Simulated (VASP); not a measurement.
# BaSr3Ti4O12 (P4/mmm) in VASP: a series of runs, part 2 of 2

VASP 6.6.1.

## Step 3: Single point, PBEsol

INCAR

```
SYSTEM = BaSr3Ti4O12
PREC = Accurate
ENCUT = 520
EDIFF = 1E-7
ISMEAR = 0
SIGMA = 0.02
LREAL = Auto
LASPH = .True.
NELM = 80
ALGO = Normal
ISIF = 2
LWAVE = .False.
LCHARG = .False.
GGA = PS
NBANDS = 96
```

KPOINTS

```
regular mesh
0
Gamma
  8 8 2
  0 0 0
```

POSCAR

```
BaSr3Ti4O12
1.0
    3.9113759658      0.0000000000      0.0000000000
    0.0000000000      3.9113759658      0.0000000000
    0.0000000000      0.0000000000     15.6437278147
Ba Sr Ti O
1 3 4 12
Direct
    0.0000000000      0.0000000000      0.0000000000
    0.0000000000      0.0000000000      0.2521821664
    0.0000000000      0.0000000000      0.5000000000
    0.0000000000      0.0000000000      0.7478178336
    0.5000000000      0.5000000000      0.1283634356
    0.5000000000      0.5000000000      0.3760440759
    0.5000000000      0.5000000000      0.6239559241
    0.5000000000      0.5000000000      0.8716365644
    0.0000000000      0.5000000000      0.1299412309
    0.0000000000      0.5000000000      0.3760898000
    0.0000000000      0.5000000000      0.6239102000
    0.0000000000      0.5000000000      0.8700587691
    0.5000000000      0.5000000000      0.0000000000
    0.5000000000      0.5000000000      0.2519959383
    0.5000000000      0.5000000000      0.5000000000
    0.5000000000      0.5000000000      0.7480040617
    0.5000000000      0.0000000000      0.1299412309
    0.5000000000      0.0000000000      0.3760898000
    0.5000000000      0.0000000000      0.6239102000
    0.5000000000      0.0000000000      0.8700587691
```

Potentials or basis: VASP PAW PBE potentials, release 64 (Ba_sv, Sr_sv, Ti_sv, O).

The run is started by

```sh
cat potpaw_PBE.64/Ba_sv/POTCAR potpaw_PBE.64/Sr_sv/POTCAR potpaw_PBE.64/Ti_sv/POTCAR potpaw_PBE.64/O/POTCAR > POTCAR
mpirun -np 1 vasp_std > vasp.out
```

OUTCAR:

```text
SYSTEM = BaSr3Ti4O12
   PREC = Accurate
   ENCUT = 520
   EDIFF = 1E-7
   ISMEAR = 0
   LREAL = Auto
   LASPH = .True.
   NELM = 80
   ISIF = 2
   GGA = PS

 ion  position               nearest neighbor table
   1  0.000  0.000  0.000-  13 2.77  13 2.77  13 2.77  13 2.77  20 2.82   9 2.82  12 2.82  12 2.82
                             9 2.82  17 2.82  20 2.82  17 2.82   5 3.42   8 3.42   8 3.42   8 3.42
   2  0.000  0.000  0.252-   9 2.74  17 2.74   9 2.74  17 2.74  10 2.75  10 2.75  18 2.75  18 2.75
                            14 2.77  14 2.77  14 2.77  14 2.77   5 3.38   5 3.38   5 3.38   5 3.38
   3  0.000  0.000  0.500-  10 2.75  11 2.75  18 2.75  19 2.75  10 2.75  11 2.75  18 2.75  19 2.75
                            15 2.77  15 2.77  15 2.77  15 2.77   6 3.38   7 3.38   7 3.38   7 3.38
[... 2543 lines left out ...]
  external PRESSURE =       9.9018007 kB  Pullay stress =       0.0000000 kB

 VOLUME and BASIS-vectors are now :
 -----------------------------------------------------------------------------
  energy-cutoff  :      520.00
  volume of cell :      239.33
      direct lattice vectors                 reciprocal lattice vectors
     3.911375966  0.000000000  0.000000000     0.255664505  0.000000000  0.000000000
     0.000000000  3.911375966  0.000000000     0.000000000  0.255664505  0.000000000
     0.000000000  0.000000000 15.643727815     0.000000000  0.000000000  0.063923383

 POSITION                                       TOTAL-FORCE (eV/Angst)
 -----------------------------------------------------------------------------------
      0.00000      0.00000      0.00000         0.000000      0.000000      0.000000
      0.00000      0.00000      3.94507         0.000000     -0.000000      0.004450
      0.00000      0.00000      7.82186         0.000000      0.000000      0.000000
      0.00000      0.00000     11.69866        -0.000000      0.000000     -0.004450
      1.95569      1.95569      2.00808         0.000000      0.000000      0.014117
      1.95569      1.95569      5.88273         0.000000     -0.000000     -0.019880
[... 12 lines left out ...]
      1.95569      0.00000      9.76028        -0.000000     -0.000000     -0.002670
      1.95569      0.00000     13.61096         0.000000      0.000000     -0.046006
 -----------------------------------------------------------------------------------
    total drift:                                0.000000      0.000000      0.000000

  FREE ENERGIE OF THE ION-ELECTRON SYSTEM (eV)
  ---------------------------------------------------
  free  energy   TOTEN  =      -168.0098703075 eV

  energy  without entropy=     -168.0098703075  energy(sigma->0) =     -168.00987031
```

stdout:

```text
POSCAR found type information on POSCAR BaSrTiO
 POSCAR found :  4 types and      20 ions
 scaLAPACK will be used
 -----------------------------------------------------------------------------
|                                                                             |
|                                                                             |
|     You enforced a specific xc type in the INCAR file but a different       |
|     I HOPE YOU KNOW WHAT YOU ARE DOING!                                     |
|                                                                             |
 -----------------------------------------------------------------------------

 LDA part: xc-table for (Slater+PW92), standard interpolation
 POSCAR, INCAR and KPOINTS ok, starting setup
 FFT: planning ... GRIDC
 FFT: planning ... GRID_SOFT
 FFT: planning ... GRID
 WAVECAR not read
 entering main loop
```

It took 41 min on 1 thread of Intel Xeon 8259CL, shared host; peak memory 0.6 GiB.

What came out:

| Item | Value |
| --- | --- |
| Free energy | -168.0099 eV |
| Pressure | 1.0 GPa |
| Largest force | 0.046 eV/Å |
| Band gap on the k mesh | 1.79 eV (least direct gap 2.07 eV) |

Forces on the atoms (eV/Å):
```
Ba   0.000  0.000  0.000
Sr   0.000  0.000  0.004
Sr   0.000  0.000  0.000
Sr   0.000  0.000 -0.004
Ti   0.000  0.000  0.014
Ti   0.000  0.000 -0.020
Ti   0.000  0.000  0.020
Ti   0.000  0.000 -0.014
O    0.000  0.000  0.046
O    0.000  0.000  0.003
O    0.000  0.000 -0.003
O    0.000  0.000 -0.046
O    0.000  0.000  0.000
O    0.000  0.000  0.008
O    0.000  0.000  0.000
O    0.000  0.000 -0.008
O    0.000  0.000  0.046
O    0.000  0.000  0.003
O    0.000  0.000 -0.003
O    0.000  0.000 -0.046
```

Caveat: the PAW data sets were made with another functional, which shifts forces and pressure a little; spin-orbit coupling is left out, which moves the levels of the heavy elements.
